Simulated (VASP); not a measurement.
# Mg33S31 (a cell with a defect) in VASP: a series of runs

Runs on Mg33S31 (a cell with a defect). Level: PBEsol. Tasks: single point.

All numbers are computed with VASP 6.6.1; they aren't measurements. Logs are shortened: lines on timing, memory, paths and dates and some standing lists are left out, and cuts for length are marked.

## 1. The cell of the first run

The cell holds a defect, 64 atoms: a = 10.364 Å, b = 10.364 Å, c = 10.364 Å, α = 90.00°, β = 90.00°, γ = 90.00°.

## 2. Single point, PBEsol, collinear spin

INCAR reads:

```
PREC = Accurate ; ENCUT = 400
EDIFF = 1E-6 ; ISMEAR = -1
SIGMA = 0.05 ; LREAL = Auto
LASPH = T ; NELM = 200
ALGO = Normal ; ISIF = 2
LWAVE = F ; LCHARG = F
ISPIN = 2 ; MAGMOM = 0 0 0 0 0 0 0 0 0 0 0 0 0 0 0 0 0 0 0 0 0 0 0 0 0 0 0 0 0 0 0 0.143 0 0 0 0.143 0 0 0 0.143 0 0.143 0 0.143 0 0 0 0 0 0 0.143 0.143 0 0 0 0 0 0 0 0 0 0 0 0
LORBIT = 11 ; GGA = PS
NBANDS = 168 ; NELECT = 251.0
ISYM = -1 ; GGA_COMPAT = F
```

KPOINTS reads:

```
explicit points
1
Reciprocal
  0.25000000   0.25000000   0.25000000 1
```

POSCAR reads:

```
Mg33S31
1.0
   10.3639610000      0.0000000000      0.0000000000
    0.0000000000     10.3639610000      0.0000000000
    0.0000000000      0.0000000000     10.3639610000
S Mg
31 33
Direct
    0.2495880000      0.9995210000      0.0003390000
    0.2496350000      0.9997670000      0.5001730000
    0.2497590000      0.4993010000      0.9984820000
    0.7495940000      0.9995270000      0.0003810000
    0.7497860000      0.9997920000      0.5004270000
    0.7493660000      0.4996850000      0.0004890000
    0.7513520000      0.4997180000      0.5003480000
    0.9992080000      0.2493340000      0.9975350000
    0.9957680000      0.2456530000      0.4974960000
    0.0012240000      0.7481070000      0.0003060000
    0.0071610000      0.7426040000      0.5003480000
    0.4982790000      0.2511050000      0.0003880000
    0.4922520000      0.2574590000      0.5003650000
    0.4998150000      0.7499090000      0.0032200000
    0.5039740000      0.7539260000      0.5031340000
    0.9992010000      0.9968260000      0.2500080000
    0.0011450000      0.9995800000      0.7487780000
    0.9950110000      0.4967450000      0.2455520000
    0.0067710000      0.4997290000      0.7432150000
    0.4980590000      0.9995390000      0.2520470000
    0.5000040000      0.0024390000      0.7505830000
    0.4915010000      0.4995880000      0.2584160000
    0.5041770000      0.5023570000      0.7547780000
    0.2468320000      0.2449010000      0.2455860000
    0.2497110000      0.2565750000      0.7428350000
    0.2494730000      0.7414980000      0.2580400000
    0.2525160000      0.7542180000      0.7548780000
    0.7468490000      0.2492590000      0.2501560000
    0.7497200000      0.2511780000      0.7487430000
    0.7495850000      0.7480260000      0.2520050000
    0.7523060000      0.7498900000      0.7506730000
    0.2533920000      0.5000610000      0.4959750000
    0.9990890000      0.9987770000      0.9991020000
    0.9970220000      0.9964160000      0.4991480000
    0.9966240000      0.4988610000      0.9960880000
    0.9822940000      0.4922670000      0.4923100000
    0.5005130000      0.0009440000      0.0016940000
    0.5028660000      0.0032790000      0.5016660000
    0.5021970000      0.5007970000      0.0043140000
    0.5214500000      0.5077660000      0.5095780000
    0.2490030000      0.2465900000      0.9962950000
    0.2419280000      0.2302650000      0.4922640000
    0.2505110000      0.7524760000      0.0039890000
    0.2572870000      0.7694100000      0.5093390000
    0.7492350000      0.2488490000      0.9996970000
    0.7467110000      0.2470340000      0.4995920000
    0.7504910000      0.7504130000      0.0012490000
    0.7532700000      0.7527000000      0.5014140000
    0.2486090000      0.9952010000      0.2475850000
    0.2509780000      0.0033670000      0.7533870000
    0.2403080000      0.4906030000      0.2283400000
    0.2573710000      0.5077840000      0.7672900000
    0.7489770000      0.9988630000      0.2498140000
    0.7509400000      0.0005980000      0.7511840000
    0.7455050000      0.4987120000      0.2475390000
    0.7534340000      0.5003760000      0.7535450000
    0.9969590000      0.2465430000      0.2473350000
    0.9999840000      0.2495030000      0.7478410000
    0.9992340000      0.7470450000      0.2498790000
    0.0019050000      0.7497480000      0.7502370000
    0.4975400000      0.2494860000      0.2502640000
    0.5000900000      0.2519900000      0.7507560000
    0.4996720000      0.7498530000      0.2526500000
    0.5028230000      0.7527700000      0.7534300000
```

Potentials or basis: VASP PAW PBE potentials, release 64 (S, Mg).

Started as:

```
$ cat potpaw_PBE.64/S/POTCAR potpaw_PBE.64/Mg/POTCAR > POTCAR
$ mpirun -np 1 vasp_std > vasp.out
```

OUTCAR:

```text
PREC = Accurate
   ENCUT = 400
   EDIFF = 1E-6
   ISMEAR = -1
   LREAL = Auto
   LASPH = T
   NELM = 200
   ISIF = 2
   ISPIN = 2
   LORBIT = 11
   GGA = PS
   NELECT = 251.0
   ISYM = -1

 ion  position               nearest neighbor table
   1  0.250  1.000  0.000-  50 2.56  43 2.56  41 2.56  49 2.56  33 2.60  37 2.60
   2  0.250  1.000  0.500-  44 2.39  42 2.39  49 2.62  34 2.62  50 2.62  38 2.62
   3  0.250  0.499  0.998-  51 2.39  52 2.40  39 2.62  41 2.62  35 2.62  43 2.62
   4  0.750  1.000  0.000-  37 2.58  47 2.58  54 2.58  45 2.58  53 2.59  33 2.59
   5  0.750  1.000  0.500-  38 2.56  48 2.56  34 2.56  46 2.56  53 2.60  54 2.60
   6  0.749  0.500  0.000-  56 2.56  55 2.56  39 2.56  35 2.56  47 2.60  45 2.60
[... 73 lines left out ...]
                            36 3.60  58 3.65  45 3.65  47 3.65  60 3.65
  57  0.997  0.247  0.247-  16 2.59   8 2.59  24 2.59  28 2.59   9 2.59  18 2.59  51 3.58  42 3.59
                            36 3.60  45 3.63  53 3.63  33 3.63
  58  1.000  0.250  0.748-   8 2.59  25 2.59  17 2.59  29 2.59  19 2.59   9 2.60  50 3.64  41 3.65
                            56 3.65  35 3.65  54 3.65  42 3.65  36 3.66
  59  0.999  0.747  0.250-  10 2.59  30 2.59  16 2.59  18 2.59  26 2.60  11 2.60  43 3.64  47 3.65
                            49 3.65  48 3.65  36 3.65  34 3.65  51 3.65
  60  0.002  0.750  0.750-  31 2.59  17 2.59  11 2.59  10 2.59  19 2.59  27 2.60  35 3.64  44 3.64
                            48 3.65  34 3.65  56 3.65  33 3.65  52 3.65
  61  0.498  0.249  0.250-  28 2.58  12 2.59  20 2.59  13 2.59  22 2.59  24 2.60  37 3.64  55 3.64
                            39 3.64  38 3.65  46 3.65  42 3.65
  62  0.500  0.252  0.751-  21 2.59  29 2.59  12 2.59  23 2.60  25 2.60  13 2.60  41 3.64  50 3.65
                            38 3.65  46 3.65  40 3.65  45 3.65
  63  0.500  0.750  0.253-  14 2.59  20 2.59  30 2.59  26 2.60  22 2.60  15 2.60  49 3.64  55 3.64
                            39 3.65  43 3.65  53 3.65
  64  0.503  0.753  0.753-  31 2.59  21 2.59  14 2.59  15 2.59  27 2.59  23 2.60  40 3.59  44 3.59
                            52 3.60  47 3.63  54 3.63  37 3.64

IMPORTANT INFORMATION: All symmetrisations will be switched off!
NOSYMM: (Re-)initialisation of all symmetry stuff for point group C_1.

----------------------------------------------------------------------------------------

                                     Primitive cell

  volume of cell :    1113.2105

  direct lattice vectors                    reciprocal lattice vectors
    10.363961000  0.000000000  0.000000000     0.096488206  0.000000000  0.000000000
     0.000000000 10.363961000  0.000000000     0.000000000  0.096488206  0.000000000
     0.000000000  0.000000000 10.363961000     0.000000000  0.000000000  0.096488206

  length of vectors
    10.363961000 10.363961000 10.363961000     0.096488206  0.096488206  0.096488206

  position of ions in fractional coordinates (direct lattice)
     0.249588000  0.999521000  0.000339000
     0.249635000  0.999767000  0.500173000
     0.249759000  0.499301000  0.998482000
     0.749594000  0.999527000  0.000381000
     0.749786000  0.999792000  0.500427000
     0.749366000  0.499685000  0.000489000
[... 56 lines left out ...]
     0.499672000  0.749853000  0.252650000
     0.502823000  0.752770000  0.753430000

  ion indices of the primitive-cell ions
   primitive index   ion index
                 1           1
                 2           2
                 3           3
                 4           4
                 5           5
                 6           6
[... 56 lines left out ...]
                63          63
                64          64

----------------------------------------------------------------------------------------

 KPOINTS: explicit points

Read explicit list of k-points.

 Found      1 k-points:

 Following reciprocal coordinates:
            Coordinates               Weight
  0.250000  0.250000  0.250000      1.000000
[... 41 lines left out ...]
  ---------------------------------------------------
  free energy    TOTEN  =      -286.71316074 eV

  energy without entropy =     -286.70953314  energy(sigma->0) =     -286.71134694

 E-fermi :   6.1570     XC(G=0):  -9.8561

 val. band max:        5.9004288815   @ k =   0.2500   0.2500   0.2500
 cond. band min:       6.4141879216   @ k =   0.2500   0.2500   0.2500
 fundamental gap:      0.5137590401
 Fermi energy:         6.1569810877

 spin component 1

 k-point     1 :       0.2500    0.2500    0.2500
  band No.  band energies     occupation
      1      -8.8574      1.00000
      2      -8.5228      1.00000
      3      -8.5217      1.00000
      4      -8.4233      1.00000
      5      -8.1925      1.00000
      6      -8.1914      1.00000
[... 129 lines left out ...]
    136       8.3525      0.00000
    137       8.3569      0.00000
 Fermi energy:         6.1569810877

 spin component 2

 k-point     1 :       0.2500    0.2500    0.2500
  band No.  band energies     occupation
      1      -8.8507      1.00000
      2      -8.5188      1.00000
      3      -8.5177      1.00000
      4      -8.4147      1.00000
      5      -8.1878      1.00000
      6      -8.1868      1.00000
[... 129 lines left out ...]
    136       8.3652      0.00000
    137       8.4429      0.00000
 [bands above 137 left out]

------------------------ aborting loop because EDIFF is reached ----------------------------------------

  FORCE on cell =-STRESS in cart. coord.  units (eV):
  Direction    XX          YY          ZZ          XY          YZ          ZX
  --------------------------------------------------------------------------------------
  -------------------------------------------------------------------------------------
  Total       -2.3467872     -2.3547533     -2.3631939      1.0646162      1.1531436      1.1604045
  in kB       -3.3775904     -3.3890555     -3.4012036      1.5322384      1.6596505      1.6701007
  external PRESSURE =      -3.3892832 kB  Pullay stress =       0.0000000 kB

 VOLUME and BASIS-vectors are now :
 -----------------------------------------------------------------------------
  energy-cutoff  :      400.00
  volume of cell :     1113.21
      direct lattice vectors                 reciprocal lattice vectors
    10.363961000  0.000000000  0.000000000     0.096488206  0.000000000  0.000000000
     0.000000000 10.363961000  0.000000000     0.000000000  0.096488206  0.000000000
     0.000000000  0.000000000 10.363961000     0.000000000  0.000000000  0.096488206

 POSITION                                       TOTAL-FORCE (eV/Angst)
 -----------------------------------------------------------------------------------
      2.58672     10.35900      0.00351         0.007902     -0.004007      0.010249
      2.58721     10.36155      5.18377         0.014244     -0.002036      0.000254
      2.58849      5.17474     10.34823        -0.000497      0.012242      0.001672
      7.76876     10.35906      0.00395         0.005739      0.003354      0.003498
      7.77075     10.36181      5.18641         0.003010      0.004841      0.001029
      7.76640      5.17872      0.00507        -0.002907     -0.002058      0.007842
[... 56 lines left out ...]
      5.17858      7.77145      2.61845         0.001291     -0.002644      0.014267
      5.21124      7.80168      7.80852        -0.011429     -0.005051      0.000761
 -----------------------------------------------------------------------------------
    total drift:                                0.004659     -0.005793      0.010068

  FREE ENERGIE OF THE ION-ELECTRON SYSTEM (eV)
  ---------------------------------------------------
  free  energy   TOTEN  =      -286.7131607381 eV

  energy  without entropy=     -286.7095331402  energy(sigma->0) =     -286.71134694

 total charge

# of ion       s       p       d       tot
------------------------------------------
    1        1.310   2.482   0.000   3.792
    2        1.308   2.512   0.000   3.821
    3        1.308   2.512   0.000   3.821
    4        1.308   2.481   0.000   3.790
    5        1.310   2.482   0.000   3.792
    6        1.310   2.482   0.000   3.792
[... 56 lines left out ...]
   63        0.138   0.131   0.040   0.309
   64        0.139   0.131   0.041   0.310
--------------------------------------------------
tot         45.458  81.128   1.316 127.902

 magnetization (x)

# of ion       s       p       d       tot
------------------------------------------
    1        0.002  -0.001   0.000   0.000
    2       -0.000   0.000   0.000   0.000
    3       -0.000   0.000   0.000   0.000
    4        0.000  -0.000   0.000   0.000
    5        0.002  -0.001   0.000   0.000
    6        0.002  -0.001   0.000   0.000
[... 56 lines left out ...]
   63        0.000   0.000   0.000   0.000
   64        0.002   0.000  -0.000   0.002
--------------------------------------------------
tot          0.084   0.156   0.011   0.252
```

Run time: 8 min. Hardware: 1 thread of Intel Xeon Platinum 8488C (Sapphire Rapids), shared host; peak memory 1 GiB.

What came out:

```yaml
Free_energy: -286.7132 eV
Largest_force: 0.028 eV/Å
Net_moment: 0.99 μB per cell
Site_moments: S +0.00, +0.01, -0.00 (each value once); Mg +0.06, +0.00, +0.01 (each value once) μB
Valence_electrons_inside_the_program's_atomic_spheres: S 3.79, 3.82, 3.77, 3.76 (each value once); Mg 0.45, 0.31, 0.34 (each value once)
```

Forces on the atoms (eV/Å):
```
S    0.008 -0.004  0.010
S    0.014 -0.002  0.000
S    0.000  0.012  0.002
S    0.006  0.003  0.003
S    0.003  0.005  0.001
S   -0.003 -0.002  0.008
S   -0.011  0.001 -0.005
S    0.017  0.002  0.000
S    0.008  0.003  0.003
S   -0.006  0.006 -0.004
S   -0.020  0.016 -0.006
S    0.008  0.008  0.006
S    0.017 -0.010  0.003
S    0.001  0.007 -0.002
S   -0.008 -0.010 -0.001
S    0.010 -0.001 -0.006
S    0.009  0.004 -0.005
S    0.004  0.005  0.004
S   -0.017 -0.003  0.010
S    0.005  0.003  0.003
S    0.009 -0.003  0.012
S    0.002  0.000 -0.001
S   -0.005  0.000  0.000
S    0.014  0.004  0.011
S    0.009 -0.007  0.016
S    0.000  0.003 -0.009
S   -0.006 -0.008 -0.008
S    0.009  0.008  0.004
S    0.008 -0.005  0.008
S   -0.006  0.005 -0.006
S    0.002  0.001  0.000
Mg   0.016  0.004 -0.010
Mg  -0.005 -0.007  0.004
Mg  -0.002 -0.006  0.007
Mg   0.002 -0.009  0.007
Mg   0.019 -0.016  0.008
Mg  -0.007 -0.008 -0.004
Mg  -0.011  0.005 -0.012
Mg   0.003 -0.006 -0.014
Mg   0.007  0.009  0.003
Mg  -0.014 -0.003 -0.001
Mg  -0.021  0.003  0.006
Mg   0.006 -0.008 -0.005
Mg   0.005 -0.001  0.003
Mg  -0.022  0.005 -0.017
Mg  -0.010 -0.004 -0.007
Mg   0.007 -0.004  0.011
Mg   0.013  0.000 -0.002
Mg  -0.003  0.017 -0.008
Mg  -0.011 -0.003 -0.009
Mg   0.000  0.003 -0.011
Mg   0.000 -0.003 -0.012
Mg  -0.019 -0.016 -0.003
Mg  -0.004  0.006 -0.003
Mg   0.012 -0.004  0.001
Mg   0.007  0.007 -0.007
Mg  -0.009  0.002 -0.002
Mg  -0.014  0.002 -0.003
Mg   0.005 -0.003  0.011
Mg   0.006  0.002  0.009
Mg  -0.014 -0.006  0.000
Mg  -0.008  0.008 -0.007
Mg   0.001 -0.003  0.014
Mg  -0.011 -0.005  0.001
```

Caveat: the cell carries a net charge on a neutralising background, which shifts energy and pressure; the cell is charged against a uniform background, so pressure and absolute levels hang on convention; the PAW data sets were made with another functional, which shifts forces and pressure a little.

(Part 1 of 2 ends here.)
